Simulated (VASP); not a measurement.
ZrS2, 3 atoms in the cell. The structure is trigonal, space group P-3m1 (No. 164). Conventional cell: a = 3.595 Å, b = 3.595 Å, c = 5.650 Å, α = 90.00°, β = 90.00°, γ = 120.00°. Zr (site symmetry -3m) has 6 S at 2.53 Å within 3.3 Å. S (site symmetry 3m) has 3 Zr at 2.53 Å within 3.3 Å. 

```yaml
Program: VASP 6.6.1
Task: single point
Functional: LDA
Potentials_or_basis: VASP PAW LDA potentials, release 64 (Zr_sv, S)
Cutoff: 500 eV
k_mesh: 15 × 15 × 8
Occupations: gaussian, width 0.02 eV
Spin: no spin polarisation
Dipole_correction: no
Further_INCAR_settings: ALGO = Normal; EDIFF = 1e-06; NBANDS = 19
```

Potentials or basis: VASP PAW LDA potentials, release 64 (Zr_sv, S).

Launch:

```sh
$ cat potpaw_LDA.64/Zr_sv/POTCAR potpaw_LDA.64/S/POTCAR > POTCAR
$ mpirun -np 1 vasp_std > vasp.out
```

Hardware: 1 thread of Intel(R) Xeon(R) Platinum 8375C CPU @ 2.90GHz (Ice Lake), with other jobs on the host.

**Question.** Estimate the wall time of this run.

**Answer.** Wall time 2.7 min on 1 thread of Intel(R) Xeon(R) Platinum 8375C CPU @ 2.90GHz (Ice Lake), on a shared host, peak memory 0.31 GiB. Counts: scf iterations 13, k points 192.
